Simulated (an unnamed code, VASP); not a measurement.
Two plane-wave programs on Al

```
CELL_PARAMETERS angstrom
0.00000 1.99161 1.99161
1.99161 0.00000 1.99161
1.99161 1.99161 0.00000
ATOMIC_POSITIONS crystal
Al 0.00000 0.00000 0.00000
```

Alike in both runs: functional LDA; k mesh 13 × 13 × 13; occupations fermi-dirac, width 0.1 eV; no spin polarisation.

The unnamed code relaxed the structure, and its values are those at the end. VASP's run is a single point on that final structure, the one shown.

|  | VASP | unnamed code |
| --- | --- | --- |
| version | VASP 6.6.1 | unnamed code |
| potentials or method | VASP PAW LDA potentials, release 64 (Al), cutoff 520 eV | plane waves (420 eV) with PAW, scalar-relativistic |
| valence electrons in the cell | 3 | 3 |

|  | VASP | unnamed code | unnamed code less VASP |
| --- | --- | --- | --- |
| pressure (GPa) | 0.0 | 0.0 | -0.08 |

LDA's correlation is that of Perdew and Zunger in VASP and of Perdew and Wang (1992) in the unnamed code.
